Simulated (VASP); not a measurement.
Wanted: the native input for a VASP 6.6.1 run.

```yaml
Task: relaxation of the atoms
Functional: LDA
Potentials_or_basis: VASP PAW LDA potentials, release 64 (H, Mg)
Cutoff: 520 eV
k_mesh: 1 × 1 × 1
Occupations: gaussian, width 0.01 eV
Spin: no spin polarisation
Dipole_correction: no
Further_INCAR_settings: ALGO = Normal; EDIFF = 1e-07; NELMDL = -8; IBRION = 2; EDIFFG = -0.01; NSW = 80
```

The structure of H2Mg lies in POSCAR:

```
MgH2
1.0
   12.0000000000      0.0000000000      0.0000000000
    0.0000000000     12.3000000000      0.0000000000
    0.0000000000      0.0000000000     12.6000000000
H Mg
2 1
Direct
    0.5000000000      0.4878048780      0.3412698413
    0.5000000000      0.4878048780      0.6111111111
    0.5000000000      0.4878048780      0.4761904762
```

The input as run:

INCAR

```
SYSTEM = MgH2
PREC = Accurate
ENCUT = 520
EDIFF = 1E-7
ISMEAR = 0
SIGMA = 0.01
LREAL = .FALSE.
LASPH = .TRUE.
NELM = 120
ALGO = Normal
ISIF = 2
LWAVE = .FALSE.
LCHARG = .FALSE.
IBRION = 2
NSW = 80
EDIFFG = -0.01
GGA_COMPAT = .FALSE.
NELMIN = 4
NELMDL = -8
```

KPOINTS

```
Automatic mesh
0
G
  1 1 1
  0 0 0
```

Potentials or basis: VASP PAW LDA potentials, release 64 (H, Mg).

Launch:

```sh
$ cat potpaw_LDA.64/H/POTCAR potpaw_LDA.64/Mg/POTCAR > POTCAR
$ mpirun -np 1 vasp_gam > vasp.out
```

It gave:

| Property | Result |
| --- | --- |
| Energy gained by relaxing | 0.2 meV/atom |
| Ionic steps | 4 |
| Gap between the frontier levels | 4.67 eV |

Wall time 94 s on 1 thread of Intel Xeon 8481C, on a shared host, peak memory 0.86 GiB.
